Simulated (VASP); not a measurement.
# La (Fd-3m) in VASP: notebook

La is run at these levels: PBE; tasks: single point.

All numbers are computed with VASP 6.6.1; they aren't measurements. Logs are shortened: lines on timing, memory, paths and dates and some standing lists are left out, and cuts for length are marked.

### 1 The cell of the first run

Symmetry: Fd-3m, No. 227, cubic system. Conventional cell: a = 6.588 Å, b = 6.588 Å, c = 6.588 Å, α = 90.00°, β = 90.00°, γ = 90.00°. Within 3.8 Å of La (site symmetry -43m) lie 4 La at 2.85 Å.

This isn't the form of La at room conditions, which is double hcp.

### 2 Single point, PBE, collinear spin (35.75 Å³/atom)

INCAR

```
SYSTEM = La
ALGO = Normal
EDIFF = 1E-6
ENCUT = 520
GGA = PE
ISIF = 2
ISMEAR = -1
ISPIN = 2
LASPH = .TRUE.
LCHARG = .FALSE.
LMAXMIX = 6
LORBIT = 11
LREAL = .FALSE.
LWAVE = .FALSE.
MAGMOM = 1 1
NBANDS = 22
NELM = 150
PREC = Accurate
SIGMA = 0.05
```

KPOINTS

```
k-points
0
G
  13 13 13
  0 0 0
```

POSCAR

```
La
1.0
    0.0000000000      3.2941519351      3.2941519351
    3.2941519351      0.0000000000      3.2941519351
    3.2941519351      3.2941519351      0.0000000000
La
2
Direct
    0.1250000000      0.1250000000      0.1250000000
    0.8750000000      0.8750000000      0.8750000000
```

Potentials or basis: VASP PAW PBE potentials, release 64 (La).

Launch:

```console
cat potpaw_PBE.64/La/POTCAR > POTCAR
mpirun -np 1 vasp_std > vasp.out
```

OUTCAR:

```text
SYSTEM = La
   EDIFF = 1E-6
   ENCUT = 520
   GGA = PE
   ISIF = 2
   ISMEAR = -1
   ISPIN = 2
   LASPH = .TRUE.
   LORBIT = 11
   LREAL = .FALSE.
   NELM = 150
   PREC = Accurate

 ion  position               nearest neighbor table
   1  0.125  0.125  0.125-   2 2.85   2 2.85   2 2.85   2 2.85
   2  0.875  0.875  0.875-   1 2.85   1 2.85   1 2.85   1 2.85

  LATTYP: Found a face centered cubic cell.
 ALAT       =     6.5883038702

  Lattice vectors:

 A1 = (   0.0000000000,   3.2941519351,   3.2941519351)
 A2 = (   3.2941519351,   0.0000000000,   3.2941519351)
 A3 = (   3.2941519351,   3.2941519351,   0.0000000000)

Analysis of symmetry for initial positions (statically):
=====================================================================
 Subroutine PRICEL returns:
 Original cell was already a primitive cell.

 Routine SETGRP: Setting up the symmetry group for a
 face centered cubic supercell.

 Subroutine GETGRP returns: Found 48 space group operations
 (whereof 12 operations were pure point group operations)
 out of a pool of 48 trial point group operations.

The static configuration has the point symmetry D_3d.
 The point group associated with its full space group is O_h .

Analysis of symmetry for dynamics (positions and initial velocities):
=====================================================================
 Subroutine PRICEL returns:
 Original cell was already a primitive cell.

 Routine SETGRP: Setting up the symmetry group for a
 face centered cubic supercell.

 Subroutine GETGRP returns: Found 48 space group operations
 (whereof 12 operations were pure point group operations)
 out of a pool of 48 trial point group operations.

The dynamic configuration has the point symmetry D_3d.
 The point group associated with its full space group is O_h .

Analysis of structural, dynamic, and magnetic symmetry:
=====================================================================
 Subroutine PRICEL returns:
 Original cell was already a primitive cell.

 Routine SETGRP: Setting up the symmetry group for a
 face centered cubic supercell.

 Subroutine GETGRP returns: Found 48 space group operations
 (whereof 12 operations were pure point group operations)
 out of a pool of 48 trial point group operations.

The overall configuration has the point symmetry D_3d.
 The point group associated with its full space group is O_h .

 Subroutine INISYM returns: Found 48 space group operations
 (whereof 12 operations are pure point group operations),
 and found     1 'primitive' translations

----------------------------------------------------------------------------------------

                                     Primitive cell

  volume of cell :      71.4926

  direct lattice vectors                    reciprocal lattice vectors
     0.000000000  3.294151935  3.294151935    -0.151784134  0.151784134  0.151784134
     3.294151935  0.000000000  3.294151935     0.151784134 -0.151784134  0.151784134
     3.294151935  3.294151935  0.000000000     0.151784134  0.151784134 -0.151784134

  length of vectors
     4.658634343  4.658634343  4.658634343     0.262897833  0.262897833  0.262897833

  position of ions in fractional coordinates (direct lattice)
     0.125000000  0.125000000  0.125000000
     0.875000000  0.875000000  0.875000000

  ion indices of the primitive-cell ions
   primitive index   ion index
                 1           1
                 2           2

----------------------------------------------------------------------------------------

 KPOINTS: k-points

Automatic generation of k-mesh.
 Grid dimensions read from file:
 generate k-points for:   13   13   13

 Generating k-lattice:

  Cartesian coordinates                     Fractional coordinates (reciprocal lattice)
    -0.011675703  0.011675703  0.011675703     0.076923077  0.000000000  0.000000000
     0.011675703 -0.011675703  0.011675703     0.000000000  0.076923077  0.000000000
     0.011675703  0.011675703 -0.011675703     0.000000000  0.000000000  0.076923077

  Length of vectors
     0.020222910  0.020222910  0.020222910

  Shift w.r.t. Gamma in fractional coordinates (k-lattice)
     0.000000000  0.000000000  0.000000000

 Subroutine IBZKPT returns following result:
 ===========================================

 Found     84 irreducible k-points:

 Following reciprocal coordinates:
            Coordinates               Weight
  0.000000  0.000000  0.000000      1.000000
  0.076923  0.000000  0.000000      8.000000
  0.153846  0.000000  0.000000      8.000000
  0.230769  0.000000  0.000000      8.000000
  0.307692  0.000000  0.000000      8.000000
  0.384615  0.000000  0.000000      8.000000
[... 16 lines left out ...]
  0.384615  0.153846  0.000000     24.000000
  0.461538  0.153846  0.000000     24.000000
 [... further k-points ...]
   k-points           NKPTS =     84   k-points in BZ     NKDIM =     84   number of bands    NBANDS=     22
   number of dos      NEDOS =    301   number of ions     NIONS =      2
   total plane-waves  NPLWV =  46656
   dimension x,y,z NGX =    36 NGY =   36 NGZ =   36
   dimension x,y,z NGXF=    72 NGYF=   72 NGZF=   72
   ions per type =               2
   NGX,Y,Z   is equivalent  to a cutoff of  12.85, 12.85, 12.85 a.u.
   NGXF,Y,Z  is equivalent  to a cutoff of  25.69, 25.69, 25.69 a.u.
 SYSTEM =  La
   PREC   = accura    normal or accurate (medium, high low for compatibility)
   ISTART =      0    job   : 0-new  1-cont  2-samecut
   ICHARG =      2    charge: 1-file 2-atom 10-const
   ISPIN  =      2    spin polarized calculation?
   LNONCOLLINEAR =      F non collinear calculations
   LSORBIT =      F    spin-orbit coupling
   LASPH  =      T    aspherical Exc in radial PAW
   ENCUT  =  520.0 eV  38.22 Ry    6.18 a.u.   8.66  8.66  8.66*2*pi/ulx,y,z
   NELM   =    150;   NELMIN=  2; NELMDL= -5     # of ELM steps
   EDIFF  = 0.1E-05   stopping-criterion for ELM
   LREAL  =      F    real-space projection
   EDIFFG = 0.1E-04   stopping-criterion for IOM
   NSW    =      0    number of steps for IOM
   IBRION =     -1    ionic relax: 0-MD 1-quasi-New 2-CG
   NFREE  =      0    steps in history (QN), initial steepest desc. (CG)
   ISIF   =      2    stress and relaxation
   ISYM   =      2    0-nonsym 1-usesym 2-fastsym
   POTIM  = 0.5000    time-step for ionic-motion
   TEBEG  =    0.0;   TEEND  =   0.0 temperature during run
   PSTRESS=    0.0 pullay stress
   NELECT =      22.0000    total number of electrons
   NUPDOWN=      -1.0000    fix difference up-down
   EMIN   =  10.00;   EMAX   =-10.00  energy-range for DOS
   EFERMI =   0.00;   METHOD = LEGACY
   ISMEAR =    -1;   SIGMA  =   0.05  broadening in eV -4-tet -1-fermi 0-gaus
   EFERMI_NEDOS =   21; number of points for ismear=-14 and -15
   IALGO  =     38    algorithm
   IMIX   =      4    mixing-type and parameters
     AMIX     =   0.40;   BMIX     =  1.00
     AMIX_MAG =   1.60;   BMIX_MAG =  1.00
  volume/ion in A,a.u.               =      35.75       241.23
  Fermi-wavevector in a.u.,A,eV,Ry     =   1.105254  2.088627 16.620692  1.221586
  Thomas-Fermi vector in A             =   2.241738
   LORBIT       =     11    0 simple, 1 ext, 2 COOP (PROOUT), +10 PAW based schemes
   GGA     = PE    functional components
   LHFCALC =     F    Hartree Fock is set to
   AEXX    =    0.0000 exact exchange contribution
   IVDW    =     0    specifies the selected vdW correction
   LEPSILON=     F    determine dielectric tensor
   LRPA    =     F    only Hartree local field effects (RPA)
 spin polarized calculation
  energy-cutoff  :      520.00
  volume of cell :       71.49
 maximum number of plane-waves:      1948
   NGX = 17   NGY = 17   NGZ = 17

 number of electron      22.0000001 magnetization       0.0002111

 number of electron      22.0000001 magnetization      -0.0001143

 Free energy of the ion-electron system (eV)
  ---------------------------------------------------
  ext. energy  EPLUGINS =         0.00000000
  ---------------------------------------------------
  free energy    TOTEN  =        -7.72641818 eV

  energy without entropy =       -7.71427294  energy(sigma->0) =       -7.72034556

 E-fermi :   7.8107     XC(G=0):  -9.4498

 val. band max:        7.8091738654   @ k =  -0.4615   0.4615   0.0000
 cond. band min:       7.8294640141   @ k =   0.3846   0.0000   0.0000
 fundamental gap:      0.0202901487
 Fermi energy:         7.8107476128

 spin component 1

 k-point     1 :       0.0000    0.0000    0.0000
  band No.  band energies     occupation
      1     -25.7918      1.00000
      2     -23.8935      1.00000
      3      -9.9843      1.00000
      4      -9.9843      1.00000
      5      -9.9843      1.00000
      6      -7.7104      1.00000
[... 14 lines left out ...]
     21      10.2123      0.00000
     22      10.5412      0.00000
[... 552 lines left out ...]
  band No.  band energies     occupation
      1     -25.3512      1.00000
      2     -24.4512      1.00000
      3     -10.4831      1.00000
      4     -10.3606      1.00000
      5      -9.6495      1.00000
      6      -7.8109      1.00000
[... 14 lines left out ...]
     21      10.1115      0.00000
     22      10.4023      0.00000

 [... further k-points ...]

 spin component 2

 k-point     1 :       0.0000    0.0000    0.0000
  band No.  band energies     occupation
      1     -25.7917      1.00000
      2     -23.8934      1.00000
      3      -9.9844      1.00000
      4      -9.9844      1.00000
      5      -9.9844      1.00000
      6      -7.7104      1.00000
[... 14 lines left out ...]
     21      10.2147      0.00000
     22      10.5418      0.00000
[... 552 lines left out ...]
  band No.  band energies     occupation
      1     -25.3511      1.00000
      2     -24.4511      1.00000
      3     -10.4832      1.00000
      4     -10.3607      1.00000
      5      -9.6496      1.00000
      6      -7.8109      1.00000
[... 14 lines left out ...]
     21      10.1120      0.00000
     22      10.4038      0.00000

 [... further k-points ...]

------------------------ aborting loop because EDIFF is reached ----------------------------------------

  FORCE on cell =-STRESS in cart. coord.  units (eV):
  Direction    XX          YY          ZZ          XY          YZ          ZX
  --------------------------------------------------------------------------------------
  -------------------------------------------------------------------------------------
  Total        0.8821643      0.8821643      0.8821643      0.0000000      0.0000000     -0.0000000
  in kB       19.7696597     19.7696597     19.7696597      0.0000000      0.0000000     -0.0000000
  external PRESSURE =      19.7696597 kB  Pullay stress =       0.0000000 kB

 VOLUME and BASIS-vectors are now :
 -----------------------------------------------------------------------------
  energy-cutoff  :      520.00
  volume of cell :       71.49
      direct lattice vectors                 reciprocal lattice vectors
     0.000000000  3.294151935  3.294151935    -0.151784134  0.151784134  0.151784134
     3.294151935  0.000000000  3.294151935     0.151784134 -0.151784134  0.151784134
     3.294151935  3.294151935  0.000000000     0.151784134  0.151784134 -0.151784134

 POSITION                                       TOTAL-FORCE (eV/Angst)
 -----------------------------------------------------------------------------------
      0.82354      0.82354      0.82354        -0.000000     -0.000000     -0.000000
      5.76477      5.76477      5.76477         0.000000      0.000000      0.000000
 -----------------------------------------------------------------------------------
    total drift:                               -0.000000      0.000000      0.000000

  FREE ENERGIE OF THE ION-ELECTRON SYSTEM (eV)
  ---------------------------------------------------
  free  energy   TOTEN  =        -7.7264181776 eV

  energy  without entropy=       -7.7142729423  energy(sigma->0) =       -7.72034556

 total charge

# of ion       s       p       d       f       tot
--------------------------------------------------
    1        1.979   5.521   1.349   0.233   9.082
    2        1.979   5.521   1.349   0.233   9.082
--------------------------------------------------
tot          3.957  11.042   2.699   0.466  18.164

 magnetization (x)

# of ion       s       p       d       f       tot
--------------------------------------------------
    1        0.000   0.000  -0.000   0.000  -0.000
    2        0.000   0.000  -0.000   0.000  -0.000
--------------------------------------------------
tot          0.000   0.000  -0.000   0.000  -0.000
```

It took 3.9 min on 1 thread of AMD EPYC 9R14 (Zen 4), shared host; peak memory 0.35 GiB.

Results:

```
Free energy                                           : -7.7264 eV
Pressure                                              : 2.0 GPa
Band gap on the k mesh                                : zero (filled and empty bands overlap)
Net moment                                            : 0.00 μB per cell
Valence electrons inside the program's atomic spheres : La 9.08
```

Caveat: spin-orbit coupling is left out, which moves the levels of the heavy elements.

### 3 Single point, PBE, collinear spin

This run uses another cell than the first one, of 37.24 Å³/atom.

INCAR

```
  ALGO = Normal
  EDIFF = 1E-6
  ENCUT = 520
  GGA = PE
  ISIF = 2
  ISMEAR = -1
  ISPIN = 2
  LASPH = True
  LCHARG = True
  LELF = True
  LMAXMIX = 6
  LORBIT = 11
  LREAL = False
  LVHAR = True
  LWAVE = False
  MAGMOM = 1 1
  NBANDS = 22
  NELM = 150
  PREC = Accurate
  SIGMA = 0.05
```

KPOINTS

```
k-points
0
Gamma
  13 13 13
```

POSCAR

```
La
1.0
    0.0000000000      3.3392829122      3.3392829122
    3.3392829122      0.0000000000      3.3392829122
    3.3392829122      3.3392829122      0.0000000000
La
2
Direct
    0.1250000000      0.1250000000      0.1250000000
    0.8750000000      0.8750000000      0.8750000000
```

Potentials or basis: VASP PAW PBE potentials, release 64 (La).

Launch:

```console
cat potpaw_PBE.64/La/POTCAR > POTCAR
mpirun -np 1 vasp_std > vasp.out
```

Wall time 3.9 min (1 thread of AMD EPYC 9R14 (Zen 4), shared host); peak memory 0.36 GiB.

Results (log left out):

- Free energy: -7.7439 eV
- Pressure: 0.0 GPa
- Band gap on the k mesh: zero (filled and empty bands overlap)
- Net moment: 0.00 μB per cell
- Valence electrons inside the program's atomic spheres: La 9.03

Levels at points of the mesh, in eV from the Fermi level:
Spin up:
| k point | band 9 | band 10 | band 11 | band 12 | band 13 | band 14 |
| --- | --- | --- | --- | --- | --- | --- |
| (0.00, 0.00, 0.00) | -2.37 | -0.73 | -0.73 | 0.90 | 0.90 | 0.90 |
Spin down:
```csv
k point,band 7,band 8,band 9,band 10,band 11,band 12,band 13,band 14,band 15,band 16
"(0.00, 0.00, 0.00)",-15.64,-15.64,-2.37,-0.73,-0.73,0.90,0.90,0.90,1.58,1.65
```

Caveat: spin-orbit coupling is left out, which moves the levels of the heavy elements.

The gap in the log of VASP goes by the Fermi energy; the results here count the filled bands.